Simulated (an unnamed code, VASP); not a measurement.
**Two plane-wave programs on TePb**

```
Pb Te
1.0
     0.00000    3.19044    3.19044
     3.19044    0.00000    3.19044
     3.19044    3.19044    0.00000
Pb Te
1 1
Direct
  0.00000 0.00000 0.00000
  0.50000 0.50000 0.50000
```

Alike in both runs: task relaxation of cell and atoms; functional LDA; k mesh 10 × 10 × 10; occupations gaussian, width 0.02 eV; no spin polarisation.

|  | VASP | unnamed code |
| --- | --- | --- |
| version | VASP 6.6.1 | unnamed code |
| potentials or method | VASP PAW LDA potentials, release 64 (Pb_d, Te), cutoff 500 eV | scalar-relativistic, plane waves, PAW |
| valence electrons in the cell | 20 | 30 |

VASP gave:

```
gap on the k mesh at the Fermi level, each at its own relaxed structure (eV) : 0.56
relaxed volume (Å³/atom)                                                     : 32.51
relaxed cell length with the largest relative difference (Å)                 : 4.514
```

Problem. What did the unnamed code give for the same quantities?

Solution. gap on the k mesh at the Fermi level, each at its own relaxed structure (eV): 0.58; relaxed volume (Å³/atom): 32.48; relaxed cell length with the largest relative difference (Å): 4.512.

LDA's correlation is that of Perdew and Zunger in VASP and of Perdew and Wang (1992) in the unnamed code. VASP's potentials hold 20 valence electrons a cell and the unnamed code's 30, so a difference there can come from the potentials and not from the codes.

Neither program's run includes spin-orbit coupling.

Run times:

- unnamed code: 2.2 s of wall time on 4 threads of an Intel Xeon Platinum 8559C (Emerald Rapids), started by `dft run input.yaml --threads 4 --pin off --max-ram 12288MiB --backend cpu --events-out ev --progress --plain --runs-dir out`.

Each run was timed once on a shared host, so it is rough. The unnamed code's time covers its whole relaxation, of 2 steps. The unnamed code was a development build. These times show the scale of the cost.
